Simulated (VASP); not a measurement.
# GaP (I-4m2) in VASP: a series of runs, part 2 of 2

VASP 6.6.1. Earlier steps stand in the parts before.

## Step 5: Single point, r2SCAN (strain +0.025 along x and y, +0.000 along z)

POSCAR reads:

```
GaP
1.0
    0.0000000000      2.7933812500      2.7252500000
    2.7933812500      0.0000000000      2.7252500000
    2.7933812500      2.7933812500      0.0000000000
Ga P
1 1
Direct
    0.0000000000      0.0000000000      0.0000000000
    0.7500000000      0.7500000000      0.7500000000
```

INCAR.step1 reads:

```
  PREC = Accurate
  ENCUT = 520
  ISMEAR = 0
  SIGMA = 0.05
  LREAL = False
  LASPH = True
  NELM = 100
  NBANDS = 16
  GGA = PE
  ALGO = Normal
  EDIFF = 1E-4
  LWAVE = True
  LCHARG = False
```

INCAR.step2 reads:

```
  PREC = Accurate
  ENCUT = 520
  EDIFF = 1E-7
  ISMEAR = 0
  SIGMA = 0.05
  LREAL = False
  LASPH = True
  NELM = 100
  ALGO = Normal
  ISIF = 2
  LWAVE = False
  LCHARG = False
  METAGGA = R2SCAN
  LMIXTAU = True
  NBANDS = 16
  ISTART = 1
```

KPOINTS reads:

```
Automatic mesh
0
Gamma
  8 8 8
```

Potentials or basis: VASP PAW PBE potentials, release 64 (Ga_d, P).

The run is started by

```sh
> cat potpaw_PBE.64/Ga_d/POTCAR potpaw_PBE.64/P/POTCAR > POTCAR
> cp INCAR.step1 INCAR
> mpirun -np 1 vasp_std > vasp.out
> cp INCAR.step2 INCAR
> mpirun -np 1 vasp_std > vasp.out
```

OUTCAR:

```text
PREC = Accurate
   ENCUT = 520
   EDIFF = 1E-7
   ISMEAR = 0
   LREAL = False
   LASPH = True
   NELM = 100
   ISIF = 2
   METAGGA = R2SCAN
   ISTART = 1

 ion  position               nearest neighbor table
   1  0.000  0.000  0.000-   2 2.40   2 2.40   2 2.40   2 2.40
   2  0.750  0.750  0.750-   1 2.40   1 2.40   1 2.40   1 2.40

  LATTYP: Found a body centered tetragonal cell.
 ALAT       =     3.9504376486
 C/A-ratio  =     1.3797205487

  Lattice vectors:

 A1 = (   0.0000000000,  -2.7933812500,  -2.7252500000)
 A2 = (   0.0000000000,   2.7933812500,  -2.7252500000)
 A3 = (   2.7933812500,   0.0000000000,   2.7252500000)

Analysis of symmetry for initial positions (statically):
=====================================================================
 Subroutine PRICEL returns:
 Original cell was already a primitive cell.

 Routine SETGRP: Setting up the symmetry group for a
 body centered tetragonal supercell.

 Subroutine GETGRP returns: Found  8 space group operations
 (whereof  8 operations were pure point group operations)
 out of a pool of 16 trial point group operations.

The static configuration has the point symmetry D_2d.

Analysis of symmetry for dynamics (positions and initial velocities):
=====================================================================
 Subroutine PRICEL returns:
 Original cell was already a primitive cell.

 Routine SETGRP: Setting up the symmetry group for a
 body centered tetragonal supercell.

 Subroutine GETGRP returns: Found  8 space group operations
 (whereof  8 operations were pure point group operations)
 out of a pool of 16 trial point group operations.

The dynamic configuration has the point symmetry D_2d.

 Subroutine INISYM returns: Found  8 space group operations
 (whereof  8 operations are pure point group operations),
 and found     1 'primitive' translations

----------------------------------------------------------------------------------------

                                     Primitive cell

  volume of cell :      42.5301

  direct lattice vectors                    reciprocal lattice vectors
     0.000000000  2.793381250  2.725250000    -0.178994543  0.178994543  0.183469406
     2.793381250  0.000000000  2.725250000     0.178994543 -0.178994543  0.183469406
     2.793381250  2.793381250  0.000000000     0.178994543  0.178994543 -0.183469406

  length of vectors
     3.902558952  3.902558952  3.950437649     0.312632557  0.312632557  0.312632557

  position of ions in fractional coordinates (direct lattice)
     0.000000000  0.000000000  0.000000000
     0.750000000  0.750000000  0.750000000

  ion indices of the primitive-cell ions
   primitive index   ion index
                 1           1
                 2           2

----------------------------------------------------------------------------------------

 KPOINTS: Automatic mesh

Automatic generation of k-mesh.
 Grid dimensions read from file:
 generate k-points for:    8    8    8

 Generating k-lattice:

  Cartesian coordinates                     Fractional coordinates (reciprocal lattice)
    -0.022374318  0.022374318  0.022933676     0.125000000 -0.000000000  0.000000000
     0.022374318 -0.022374318  0.022933676    -0.000000000  0.125000000  0.000000000
     0.022374318  0.022374318 -0.022933676     0.000000000  0.000000000  0.125000000

  Length of vectors
     0.039079070  0.039079070  0.039079070

  Shift w.r.t. Gamma in fractional coordinates (k-lattice)
     0.000000000  0.000000000  0.000000000

 Subroutine IBZKPT returns following result:
 ===========================================

 Found     59 irreducible k-points:

 Following reciprocal coordinates:
            Coordinates               Weight
  0.000000  0.000000  0.000000      1.000000
  0.125000  0.000000  0.000000      8.000000
  0.250000  0.000000  0.000000      8.000000
  0.375000  0.000000  0.000000      8.000000
  0.500000  0.000000  0.000000      4.000000
  0.125000  0.125000  0.000000      2.000000
[... 16 lines left out ...]
  0.250000  0.000000  0.125000     16.000000
  0.375000  0.000000  0.125000     16.000000
 [... further k-points ...]
   k-points           NKPTS =     59   k-points in BZ     NKDIM =     59   number of bands    NBANDS=     16
   number of dos      NEDOS =    301   number of ions     NIONS =      2
   total plane-waves  NPLWV =  27000
   dimension x,y,z NGX =    30 NGY =   30 NGZ =   30
   dimension x,y,z NGXF=    60 NGYF=   60 NGZF=   60
   ions per type =               1   1
   NGX,Y,Z   is equivalent  to a cutoff of  12.78, 12.78, 12.62 a.u.
   NGXF,Y,Z  is equivalent  to a cutoff of  25.56, 25.56, 25.25 a.u.
 SYSTEM =  unknown system
   PREC   = accura    normal or accurate (medium, high low for compatibility)
   ISTART =      1    job   : 0-new  1-cont  2-samecut
   ICHARG =      0    charge: 1-file 2-atom 10-const
   ISPIN  =      1    spin polarized calculation?
   LNONCOLLINEAR =      F non collinear calculations
   LSORBIT =      F    spin-orbit coupling
   LASPH  =      T    aspherical Exc in radial PAW
   ENCUT  =  520.0 eV  38.22 Ry    6.18 a.u.   7.26  7.26  7.35*2*pi/ulx,y,z
   NELM   =    100;   NELMIN=  2; NELMDL=  0     # of ELM steps
   EDIFF  = 0.1E-06   stopping-criterion for ELM
   LREAL  =      F    real-space projection
   EDIFFG = 0.1E-05   stopping-criterion for IOM
   NSW    =      0    number of steps for IOM
   IBRION =     -1    ionic relax: 0-MD 1-quasi-New 2-CG
   NFREE  =      0    steps in history (QN), initial steepest desc. (CG)
   ISIF   =      2    stress and relaxation
   ISYM   =      2    0-nonsym 1-usesym 2-fastsym
   POTIM  = 0.5000    time-step for ionic-motion
   TEBEG  =    0.0;   TEEND  =   0.0 temperature during run
   PSTRESS=    0.0 pullay stress
   NELECT =      18.0000    total number of electrons
   NUPDOWN=      -1.0000    fix difference up-down
   EMIN   =  10.00;   EMAX   =-10.00  energy-range for DOS
   EFERMI =   0.00;   METHOD = LEGACY
   ISMEAR =     0;   SIGMA  =   0.05  broadening in eV -4-tet -1-fermi 0-gaus
   EFERMI_NEDOS =   21; number of points for ismear=-14 and -15
   IALGO  =     38    algorithm
   IMIX   =      4    mixing-type and parameters
     AMIX     =   0.40;   BMIX     =  1.00
     AMIX_MAG =   1.60;   BMIX_MAG =  1.00
  volume/ion in A,a.u.               =      21.27       143.50
  Fermi-wavevector in a.u.,A,eV,Ry     =   1.229136  2.322731 20.555359  1.510776
  Thomas-Fermi vector in A             =   2.364035
   LORBIT       =      0    0 simple, 1 ext, 2 COOP (PROOUT), +10 PAW based schemes
   METAGGA = R2SCAN    functional components
   LHFCALC =     F    Hartree Fock is set to
   AEXX    =    0.0000 exact exchange contribution
   IVDW    =     0    specifies the selected vdW correction
   LEPSILON=     F    determine dielectric tensor
   LRPA    =     F    only Hartree local field effects (RPA)
 non-spin polarized calculation
 Gauss-broadening in eV      SIGMA  =   0.05
  energy-cutoff  :      520.00
  volume of cell :       42.53
 maximum number of plane-waves:      1178
 NGX is ok and might be reduce to    30

 number of electron      18.0000008 magnetization

 Free energy of the ion-electron system (eV)
  ---------------------------------------------------
  ext. energy  EPLUGINS =         0.00000000
  ---------------------------------------------------
  free energy    TOTEN  =       -21.43254300 eV

  energy without entropy =      -21.43254300  energy(sigma->0) =      -21.43254300

 E-fermi :   4.2766     XC(G=0): -10.3104

 val. band max:        4.0584853586   @ k =   0.0000   0.0000   0.0000
 cond. band min:       5.7851235964   @ k =   0.3750   0.3750   0.0000
 fundamental gap:      1.7266382378
 Fermi energy:         4.2766044492

 k-point     1 :       0.0000    0.0000    0.0000
  band No.  band energies     occupation
      1     -10.9520      2.00000
      2     -10.9519      2.00000
      3     -10.9448      2.00000
      4     -10.8541      2.00000
      5     -10.8492      2.00000
      6      -8.6802      2.00000
[... 8 lines left out ...]
     15      13.9547      0.00000
     16      14.3869      0.00000
[... 419 lines left out ...]
 k-point    24 :       0.3750    0.0000    0.1250
  band No.  band energies     occupation
      1     -11.0152      2.00000
      2     -10.9278      2.00000
      3     -10.9217      2.00000
      4     -10.8552      2.00000
      5     -10.8446      2.00000
      6      -7.2569      2.00000
[... 8 lines left out ...]
     15      15.1377      0.00000
     16      15.4251      0.00000

 [... further k-points ...]

------------------------ aborting loop because EDIFF is reached ----------------------------------------

  FORCE on cell =-STRESS in cart. coord.  units (eV):
  Direction    XX          YY          ZZ          XY          YZ          ZX
  --------------------------------------------------------------------------------------
  -------------------------------------------------------------------------------------
  Total       -1.2112617     -1.2112617     -0.7029306      0.0000000      0.0000000      0.0000000
  in kB      -45.6301381    -45.6301381    -26.4805064      0.0000000      0.0000000      0.0000000
  external PRESSURE =     -39.2469275 kB  Pullay stress =       0.0000000 kB

 VOLUME and BASIS-vectors are now :
 -----------------------------------------------------------------------------
  energy-cutoff  :      520.00
  volume of cell :       42.53
      direct lattice vectors                 reciprocal lattice vectors
     0.000000000  2.793381250  2.725250000    -0.178994543  0.178994543  0.183469406
     2.793381250  0.000000000  2.725250000     0.178994543 -0.178994543  0.183469406
     2.793381250  2.793381250  0.000000000     0.178994543  0.178994543 -0.183469406

 POSITION                                       TOTAL-FORCE (eV/Angst)
 -----------------------------------------------------------------------------------
      0.00000      0.00000      0.00000         0.000000      0.000000      0.000000
      4.19007      4.19007      4.08788         0.000000      0.000000     -0.000000
 -----------------------------------------------------------------------------------
    total drift:                                0.000004      0.000004     -0.000020

  FREE ENERGIE OF THE ION-ELECTRON SYSTEM (eV)
  ---------------------------------------------------
  free  energy   TOTEN  =       -21.4325430025 eV

  energy  without entropy=      -21.4325430025  energy(sigma->0) =      -21.43254300
```

It took 2.4 min on 1 thread of Intel Xeon Platinum 8488C (Sapphire Rapids), shared host; peak memory 0.19 GiB.

What came out:

```
Free energy            : -21.4325 eV
Pressure               : -3.9 GPa
Band gap on the k mesh : 1.73 eV (least direct gap 1.82 eV)
```

Stress tensor (GPa, compression positive):
```
-4.56  0.00  0.00
 0.00 -4.56  0.00
 0.00  0.00 -2.65
```

Caveat: the cell differs from its parent crystal (strain +0.025 along x and y, +0.000 along z); the cell stands under tension; the PAW data sets were made with another functional, which shifts forces and pressure a little. A k mesh can miss the band edges.

## Step 6: Single point, r2SCAN (strain +0.025 along x and y, +0.050 along z)

POSCAR reads:

```
GaP
1.0
    0.0000000000      2.7933812500      2.8615125000
    2.7933812500      0.0000000000      2.8615125000
    2.7933812500      2.7933812500      0.0000000000
Ga P
1 1
Direct
    0.0000000000      0.0000000000      0.0000000000
    0.7500000000      0.7500000000      0.7500000000
```

INCAR.step1 reads:

```
SYSTEM = GaP
PREC = Accurate
ENCUT = 520
ISMEAR = 0
SIGMA = 0.05
LREAL = .False.
LASPH = .True.
NELM = 60
NBANDS = 16
GGA = PE
ALGO = Normal
EDIFF = 1E-4
LWAVE = .True.
LCHARG = .False.
```

INCAR.step2 reads:

```
SYSTEM = GaP
PREC = Accurate
ENCUT = 520
EDIFF = 1E-7
ISMEAR = 0
SIGMA = 0.05
LREAL = .False.
LASPH = .True.
NELM = 60
ALGO = Normal
ISIF = 2
LWAVE = .False.
LCHARG = .False.
METAGGA = R2SCAN
LMIXTAU = .True.
NBANDS = 16
ISTART = 1
```

KPOINTS reads:

```
regular mesh
0
Gamma
  8 8 8
  0 0 0
```

Potentials or basis: VASP PAW PBE potentials, release 64 (Ga_d, P).

The run is started by

```sh
> cat potpaw_PBE.64/Ga_d/POTCAR potpaw_PBE.64/P/POTCAR > POTCAR
> cp INCAR.step1 INCAR
> mpirun -np 1 vasp_std > vasp.out
> cp INCAR.step2 INCAR
> mpirun -np 1 vasp_std > vasp.out
```

It took 2.2 min on 1 thread of Intel Xeon Platinum 8488C (Sapphire Rapids), shared host; peak memory 0.19 GiB.

The run converged. Its results:

```yaml
Free_energy: -21.3595 eV
Pressure: -6.9 GPa
Band_gap_on_the_k_mesh: 1.45 eV
```

Stress tensor (GPa, compression positive):
```
-6.27  0.00  0.00
 0.00 -6.27  0.00
 0.00  0.00 -8.24
```

Levels at points of the mesh, in eV from the valence-band top:
| k point | band 5 | band 6 | band 7 | band 8 | band 9 | band 10 | band 11 | band 12 | band 13 | band 14 |
| --- | --- | --- | --- | --- | --- | --- | --- | --- | --- | --- |
| (0.00, 0.00, 0.00) | -14.82 | -12.35 | -0.14 | 0.00 | 0.00 | 1.45 | 4.14 | 4.14 | 4.20 | 8.94 |
| (0.50, 0.00, 0.00) | -14.82 | -10.50 | -6.35 | -1.17 | -0.98 | 1.66 | 4.95 | 5.10 | 8.53 | 10.86 |
| (0.50, 0.50, 0.00) | -14.81 | -9.76 | -6.65 | -2.40 | -2.40 | 2.16 | 2.26 | 10.54 | 10.54 | 10.90 |
| (0.50, 0.00, 0.50) | -14.81 | -9.67 | -6.50 | -2.57 | -2.55 | 2.00 | 2.03 | 10.48 | 10.51 | 11.10 |

Caveat: the cell differs from its parent crystal (strain +0.025 along x and y, +0.050 along z); the cell stands under tension; the PAW data sets were made with another functional, which shifts forces and pressure a little. A k mesh can miss the band edges.

## Step 7: Single point, r2SCAN (strain +0.050 along x and y, +0.025 along z)

POSCAR reads:

```
GaP
1.0
    0.0000000000      2.8615125000      2.7933812500
    2.8615125000      0.0000000000      2.7933812500
    2.8615125000      2.8615125000      0.0000000000
Ga P
1 1
Direct
    0.0000000000      0.0000000000      0.0000000000
    0.7500000000      0.7500000000      0.7500000000
```

INCAR.step1 reads:

```
SYSTEM = GaP
PREC = Accurate
ENCUT = 520
ISMEAR = 0
SIGMA = 0.05
LREAL = .FALSE.
LASPH = .TRUE.
NELM = 60
NBANDS = 16
GGA = PE
ALGO = Normal
EDIFF = 1E-4
LWAVE = .TRUE.
LCHARG = .FALSE.
```

INCAR.step2 reads:

```
SYSTEM = GaP
PREC = Accurate
ENCUT = 520
EDIFF = 1E-7
ISMEAR = 0
SIGMA = 0.05
LREAL = .FALSE.
LASPH = .TRUE.
NELM = 60
ALGO = Normal
ISIF = 2
LWAVE = .FALSE.
LCHARG = .FALSE.
METAGGA = R2SCAN
LMIXTAU = .TRUE.
NBANDS = 16
ISTART = 1
```

KPOINTS reads:

```
Automatic mesh
0
G
  8 8 8
  0 0 0
```

The run is started by

```sh
> cat potpaw_PBE.64/Ga_d/POTCAR potpaw_PBE.64/P/POTCAR > POTCAR
> cp INCAR.step1 INCAR
> mpirun -np 1 vasp_std > vasp.out
> cp INCAR.step2 INCAR
> mpirun -np 1 vasp_std > vasp.out
```

It took 2.3 min on 1 thread of Intel Xeon Platinum 8488C (Sapphire Rapids), shared host; peak memory 0.19 GiB.

It converged, with:

| Property | Result |
| --- | --- |
| Free energy | -21.3082 eV |
| Pressure | -8.2 GPa |
| Band gap on the k mesh | 1.21 eV |

Stress tensor (GPa, compression positive):
```
-8.77  0.00  0.00
 0.00 -8.77  0.00
 0.00  0.00 -6.97
```

Levels at points of the mesh, in eV from the valence-band top:
| k point | band 6 | band 7 | band 8 | band 9 | band 10 | band 11 | band 12 | band 13 |
| --- | --- | --- | --- | --- | --- | --- | --- | --- |
| (0.00, 0.00, 0.00) | -12.22 | -0.13 | -0.13 | 0.00 | 1.21 | 4.08 | 4.14 | 4.14 |
| (0.50, 0.00, 0.00) | -10.45 | -6.27 | -1.17 | -0.99 | 1.55 | 4.90 | 5.07 | 8.42 |
| (0.50, 0.50, 0.00) | -9.62 | -6.39 | -2.57 | -2.57 | 1.93 | 1.95 | 10.31 | 10.31 |
| (0.50, 0.00, 0.50) | -9.71 | -6.53 | -2.42 | -2.41 | 2.10 | 2.15 | 10.26 | 10.30 |

Caveat: the cell differs from its parent crystal (strain +0.050 along x and y, +0.025 along z); the cell stands under tension; the PAW data sets were made with another functional, which shifts forces and pressure a little. A k mesh can miss the band edges.

## Step 8: The runs side by side

| cell | gap on the mesh (eV) | pressure (GPa) |
| --- | --- | --- |
| a = 3.806, b = 3.806, c = 3.854 Å, angles 59.6, 59.6, 60.8°, 2 atoms | 1.60 | 2.3 |
| a = 3.903, b = 3.903, c = 3.854 Å, angles 60.4, 60.4, 59.2°, 2 atoms | 1.81 | -2.1 |
| a = 3.952, b = 3.952, c = 3.854 Å, angles 60.8, 60.8, 58.4°, 2 atoms | 1.72 | -3.9 |
| a = 3.903, b = 3.903, c = 3.950 Å, angles 59.6, 59.6, 60.8°, 2 atoms | 1.73 | -3.9 |
| a = 3.999, b = 3.999, c = 3.950 Å, angles 60.4, 60.4, 59.2°, 2 atoms | 1.45 | -6.9 |
| a = 3.999, b = 3.999, c = 4.047 Å, angles 59.6, 59.6, 60.8°, 2 atoms | 1.21 | -8.2 |

Alike in all rows: task single point; level r2SCAN; potentials or basis VASP PAW PBE potentials, release 64 (Ga_d, P); no spin polarisation; k mesh 8 × 8 × 8; cutoff (eV) 520; smearing gaussian 0.05 eV.

Caveats: the PAW data sets were made with another functional, which shifts forces and pressure a little; the cell stands under tension (at least some runs).

Absolute energies hang on the potentials; compare differences alone.
